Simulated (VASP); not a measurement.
SrAl2O5, 8 atoms in the cell. Symmetry: I4/mmm, No. 139, tetragonal system. The conventional cell has a = 5.866 Å, b = 5.866 Å, c = 6.044 Å, α = 90.00°, β = 90.00°, γ = 90.00°. Sr (site symmetry 4/mmm) has 6 O at 2.24 to 3.02 Å and 4 Al at 2.93 Å within 3.1 Å. Within 2.8 Å of Al (site symmetry mmm) lie 4 O at 2.08 Å. Within 2.5 Å of O (site symmetry 4/mmm) lie 4 O at 1.91 Å. Within 2.5 Å of O (site symmetry m2m) lie 1 O at 1.91 Å and 2 Al at 2.08 Å and 1 Sr at 2.24 Å. The cell was generated, and may not be a known phase.

```yaml
Program: VASP 6.6.1
Task: single point
Functional: PBE
Potentials_or_basis: VASP PAW PBE potentials, release 64 (Sr_sv, Al, O)
Cutoff: 600 eV
k_mesh: 4 × 4 × 4
Occupations: gaussian, width 0.2 eV
Spin: no spin polarisation
Dipole_correction: no
Further_INCAR_settings: ALGO = Normal; EDIFF = 1e-06; NBANDS = 33
```

Potentials or basis: VASP PAW PBE potentials, release 64 (Sr_sv, Al, O).

The run is started by

```sh
$ cat potpaw_PBE.64/Sr_sv/POTCAR potpaw_PBE.64/Al/POTCAR potpaw_PBE.64/O/POTCAR > POTCAR
$ mpirun -np 1 vasp_std > vasp.out
```

Hardware: 1 thread of Intel Xeon 8481C, on a shared host.

Estimate the wall time of this run.

It took 83 s on 1 thread of Intel Xeon 8481C (shared host), peak memory 0.27 GiB. Counts: scf iterations 18, k points 13.
